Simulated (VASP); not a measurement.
Write the native input for VASP 6.6.1 that does the following.

- Task: relaxation of cell and atoms
- Functional: PBE
- Dispersion: D3(BJ)
- Potentials or basis: VASP PAW PBE potentials, release 64 (Al, Pt)
- Cutoff: 500 eV
- k mesh: 12 × 12 × 12
- Occupations: gaussian, width 0.1 eV
- Spin: no spin polarisation
- Dipole correction: no
- Further INCAR settings: ALGO = Normal; EDIFF = 1e-07; IBRION = 2; EDIFFG = -0.005; NSW = 100; ISIF = 3

The structure of Al2Pt lies in POSCAR:

```
Al2Pt
1.0
    0.0000000000      2.9550000000      2.9550000000
    2.9550000000      0.0000000000      2.9550000000
    2.9550000000      2.9550000000      0.0000000000
Al Pt
2 1
Direct
    0.2500000000      0.2500000000      0.2500000000
    0.7500000000      0.7500000000      0.7500000000
    0.0000000000      0.0000000000      0.0000000000
```

These files were run (other wordings do the same):

INCAR

```
SYSTEM = Al2Pt
PREC     = Accurate       ! precision mode
ENCUT    = 500            ! plane-wave cutoff, eV
EDIFF    = 1E-7           ! SCF threshold, eV
ISMEAR   = 0              ! smearing method
SIGMA    = 0.1            ! smearing width, eV
LREAL    = .False.        ! projectors in reciprocal space
LASPH    = .True.         ! aspherical terms in the spheres
NELM     = 120            ! most SCF steps
ALGO     = Normal         ! electronic algorithm
ISIF     = 3              ! what is computed and relaxed
LWAVE    = .False.        ! write WAVECAR
LCHARG   = .False.        ! write CHGCAR
GGA      = PE             ! functional
IVDW     = 12             ! dispersion correction
IBRION   = 2              ! ionic algorithm
NSW      = 100            ! ionic steps
EDIFFG   = -0.005         ! ionic threshold
GGA_COMPAT= .False.      
NELMIN   = 4
```

KPOINTS

```
regular mesh
0
Gamma
  12 12 12
  0 0 0
```

Potentials or basis: VASP PAW PBE potentials, release 64 (Al, Pt).

Command:

```console
$ cat potpaw_PBE.64/Al/POTCAR potpaw_PBE.64/Pt/POTCAR > POTCAR
$ mpirun -np 1 vasp_std > vasp.out
```

Results of the run:

| Item | Value |
| --- | --- |
| Relaxed volume | 16.96 Å³/atom |
| Relaxed cell | a = 4.160 Å, b = 4.160 Å, c = 4.160 Å, α = 60.00°, β = 60.00°, γ = 60.00° |
| Space group after relaxing (to 0.1 Å) | Fm-3m (No. 225) |
| Energy gained by relaxing | 1.4 meV/atom |
| Ionic steps | 3 |
| Pressure after relaxing | 0.0 GPa |
| Band gap on the k mesh | zero (bands 8 and 9 overlap by 5.46 eV) |
| Dispersion energy per atom | -0.434 eV |

Caveat: spin-orbit coupling is left out, which moves the levels of the heavy elements.

It took 73 s on 1 thread of Intel(R) Xeon(R) Processor (Emerald Rapids), with other jobs on the host, peak memory 0.22 GiB.
